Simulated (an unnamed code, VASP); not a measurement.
# Two plane-wave programs on C

Contents of POSCAR:

```
C
1.0
   -2.1731842891      2.1731842891      1.1855121455
    2.1731842891     -2.1731842891      1.1855121455
    2.1731842891      2.1731842891     -1.1855121455
C
2
Direct
    0.0000000000      0.0000000000      0.0000000000
    0.7500000000      0.2500000000      0.5000000000
```

File INCAR.step1:

```
SYSTEM = C
  PREC = Accurate
  ENCUT = 600
  ISMEAR = 0
  SIGMA = 0.1
  LREAL = .False.
  LASPH = .True.
  NELM = 100
  GGA = PE
  ALGO = Normal
  EDIFF = 1E-4
  LWAVE = .True.
  LCHARG = .False.
```

The input INCAR.step2:

```
SYSTEM = C
  PREC = Accurate
  ENCUT = 600
  EDIFF = 1E-7
  ISMEAR = 0
  SIGMA = 0.1
  LREAL = .False.
  LASPH = .True.
  NELM = 100
  ALGO = Normal
  ISIF = 3
  LWAVE = .False.
  LCHARG = .False.
  METAGGA = R2SCAN
  LMIXTAU = .True.
  IBRION = 2
  NSW = 90
  EDIFFG = -0.04
  ISTART = 1
```

Contents of KPOINTS:

```
Automatic mesh
0
Gamma
  8 8 8
  0 0 0
```

Input for the unnamed code:

```yaml
crystal:
  lattice:
    - [-2.1731842891, 2.1731842891, 1.1855121455]
    - [2.1731842891, -2.1731842891, 1.1855121455]
    - [2.1731842891, 2.1731842891, -1.1855121455]
  atoms:
    - { symbol: C, position: [0.0, 0.0, 0.0] }
    - { symbol: C, position: [0.75, 0.25, 0.5] }
basis:
  ecutwfc: 500
kpoints:
  mp_grid: { grid: [8, 8, 8] }
hamiltonian:
  xc: r2scan
scf:
  occupations: { method: gaussian, width: 0.1 }
  lower_state_search: "off"
output:
  forces: true
  stress: true
  eigenvalues: true
relax:
  adjacent_minimum: "off"
  f_tol: 0.04
  max_steps: 70
  cell: { stress_tol: 0.4 }
```

Alike in both runs: task relaxation of cell and atoms; functional r2SCAN; k mesh 8 × 8 × 8; occupations gaussian, width 0.1 eV; no spin polarisation.

|  | VASP | unnamed code |
| --- | --- | --- |
| version | VASP 6.6.1 | unnamed code |
| potentials or method | VASP PAW PBE potentials, release 64 (C), cutoff 600 eV | scalar-relativistic, plane waves, PAW |
| valence electrons in the cell | 8 | 8 |

|  | VASP | unnamed code | unnamed code less VASP |
| --- | --- | --- | --- |
| gap on the k mesh at the Fermi level, each at its own relaxed structure (eV) | 3.94 | 4.36 | +0.420 |
| relaxed volume (Å³/atom) | 5.61 | 5.64 | +0.034 |
| relaxed cell length with the largest relative difference (Å) | 2.507 | 2.518 | +0.0107 |

VASP's potentials were made for PBE, not for r2SCAN. One of these differences is far larger than is usual between the two programs; its cause wasn't traced.

Noted on VASP's run: the volume moved by over 15 %.
